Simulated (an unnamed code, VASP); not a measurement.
**Two plane-wave programs on WSe**

The input POSCAR:

```
WSe
1.0
    0.0000000000      2.6155649628      2.6155649628
    2.6155649628      0.0000000000      2.6155649628
    2.6155649628      2.6155649628      0.0000000000
W Se
1 1
Direct
    0.0000000000      0.0000000000      0.0000000000
    0.5000000000      0.5000000000      0.5000000000
```

INCAR.step1

```
SYSTEM = WSe
PREC = Accurate
ENCUT = 520
ISMEAR = 0
SIGMA = 0.1
LREAL = .False.
LASPH = .True.
NELM = 150
ISPIN = 2
MAGMOM = 2.5 0
LMAXMIX = 4
NBANDS = 21
GGA = PE
ALGO = Normal
EDIFF = 1E-4
LWAVE = .True.
LCHARG = .False.
```

File INCAR.step2:

```
SYSTEM = WSe
PREC = Accurate
ENCUT = 520
EDIFF = 1E-6
ISMEAR = 0
SIGMA = 0.1
LREAL = .False.
LASPH = .True.
NELM = 150
ALGO = Normal
ISIF = 2
LWAVE = .False.
LCHARG = .False.
ISPIN = 2
MAGMOM = 2.5 0
LORBIT = 11
LMAXMIX = 4
METAGGA = R2SCAN
LMIXTAU = .True.
NBANDS = 21
ISTART = 1
```

KPOINTS

```
Automatic mesh
0
Gamma
  14 14 14
  0 0 0
```

Input for the unnamed code:

```yaml
crystal:
  lattice:
    - [0.0, 2.6155649628, 2.6155649628]
    - [2.6155649628, 0.0, 2.6155649628]
    - [2.6155649628, 2.6155649628, 0.0]
  atoms:
    - { symbol: W, position: [0.0, 0.0, 0.0], spin: 2.5 }
    - { symbol: Se, position: [0.5, 0.5, 0.5] }
basis:
  ecutwfc: 500
kpoints:
  mp_grid: { grid: [14, 14, 14] }
hamiltonian:
  xc: r2scan
scf:
  occupations: { method: gaussian, width: 0.1 }
  lower_state_search: "off"
output:
  forces: true
  stress: true
  eigenvalues: true
  populations: true
magnetization:
  spin_polarized: true
```

Alike in both runs: task single point; functional r2SCAN; k mesh 14 × 14 × 14; occupations gaussian, width 0.1 eV; collinear spin.

|  | VASP | unnamed code |
| --- | --- | --- |
| version | VASP 6.6.1 | unnamed code |
| potentials or method | VASP PAW PBE potentials, release 64 (W_sv, Se) | scalar-relativistic, plane waves, PAW |
| plane-wave cutoff (eV) | 520 | 500 |
| valence electrons in the cell | 20 | 30 |

The unnamed code gave:

```
gap on the k mesh at the Fermi level (eV)                     : none
pressure (GPa)                                                : 8.5
net moment per atom (μB)                                      : 1.28
size of the moment on the site where the two differ most (μB) : 1.82
```

Task: Estimate VASP's values.

Result: gap on the k mesh at the Fermi level (eV): none; pressure (GPa): 8.7; net moment per atom (μB): 1.27; size of the moment on the site where the two differ most (μB): 2.11.

VASP's potentials were made for PBE, not for r2SCAN. Site moments also hang on the region over which each program counts them. A gap of «none» marks a metal or a gap that the smearing closes. With one functional, cell and mesh, what is left measures potentials, basis and numerics. VASP's potentials hold 20 valence electrons a cell and the unnamed code's 30, so a difference there can come from the potentials and not from the codes. The unnamed code's warnings: stability check not made.

Spin-orbit coupling is off throughout.

Run times:

|  | unnamed code | VASP |
| --- | --- | --- |
| wall time | 66 s | not given |
| run on | 1 thread | 1 core |
| processor | Intel Xeon at 2.7 GHz | Intel Xeon 8259CL |
| launch command | `dft run input.yaml --threads 1 --pin off --max-ram 2560MiB --backend cpu --events-out ev --progress --plain --runs-dir out` | `mpirun -np 1 vasp_std > vasp.out` |

Each time is that of a single run on a host shared with other jobs, which can slow it. A run may also have computed things that aren't shown. The unnamed code was a development build.
